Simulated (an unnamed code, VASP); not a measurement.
MnSe: VASP beside the unnamed code

The input INCAR:

```
SYSTEM = MnSe
PREC = Accurate ; ENCUT = 520
EDIFF = 1E-6 ; ISMEAR = 0
SIGMA = 0.05 ; LREAL = .FALSE.
LASPH = .TRUE. ; NELM = 150
ALGO = Normal ; ISIF = 2
LWAVE = .FALSE. ; LCHARG = .FALSE.
ISPIN = 2 ; MAGMOM = 5 0
LORBIT = 11 ; LMAXMIX = 4
GGA = CA ; NBANDS = 20
```

KPOINTS

```
Automatic mesh
0
G
  10 10 10
  0 0 0
```

File POSCAR:

```
MnSe
1.0
    0.0000000000      2.9099991734      2.9099991734
    2.9099991734      0.0000000000      2.9099991734
    2.9099991734      2.9099991734      0.0000000000
Mn Se
1 1
Direct
    0.0000000000      0.0000000000      0.0000000000
    0.7500000000      0.7500000000      0.7500000000
```

Input for the unnamed code:

```yaml
crystal:
  lattice:
    - [0.0, 2.9099991734, 2.9099991734]
    - [2.9099991734, 0.0, 2.9099991734]
    - [2.9099991734, 2.9099991734, 0.0]
  atoms:
    - { symbol: Mn, position: [0.0, 0.0, 0.0], spin: 5.0 }
    - { symbol: Se, position: [0.75, 0.75, 0.75] }
basis:
  ecutwfc: 420
  ecutrho_ratio: 4
kpoints:
  mp_grid: { grid: [10, 10, 10] }
hamiltonian:
  xc: lda
scf:
  occupations: { method: gaussian, width: 0.05 }
output:
  forces: true
  stress: true
  eigenvalues: true
  populations: true
magnetization:
  spin_polarized: true
```

Alike in both runs: task single point; functional LDA; k mesh 10 × 10 × 10; occupations gaussian, width 0.05 eV; collinear spin.

|  | VASP | unnamed code |
| --- | --- | --- |
| version | VASP 6.6.1 | unnamed code |
| potentials or method | VASP PAW LDA potentials, release 64 (Mn_pv, Se) | scalar-relativistic, plane waves, PAW |
| plane-wave cutoff (eV) | 520 | 420 |
| valence electrons in the cell | 19 | 31 |

|  | VASP | unnamed code | unnamed code less VASP |
| --- | --- | --- | --- |
| gap on the k mesh at the Fermi level (eV) | none | none | - |
| pressure (GPa) | -3.7 | -3.1 | +0.56 |
| net moment per atom (μB) | 2.36 | 2.40 | +0.041 |
| size of the moment on the site where the two differ most (μB) | 4.16 | 4.11 | -0.041 |

LDA's correlation is that of Perdew and Zunger in VASP and of Perdew and Wang (1992) in the unnamed code. Site moments also hang on the region over which each program counts them. A gap of «none» marks a metal or a gap that the smearing closes. VASP's potentials hold 19 valence electrons a cell and the unnamed code's 31, so a difference there can come from the potentials and not from the codes.

Run times:

- unnamed code: 4.7 s of wall time on 4 threads of an Intel Xeon Platinum 8259CL (Skylake/Cascade Lake), started by `dft run input.yaml --threads 4 --pin off --max-ram 9216MiB --backend cpu --events-out ev --progress --plain --runs-dir out`.

Each time is that of a single run on a shared host, so it is rough. A time includes anything else that the run computed. The unnamed code was a development build. These times show the scale of the cost.
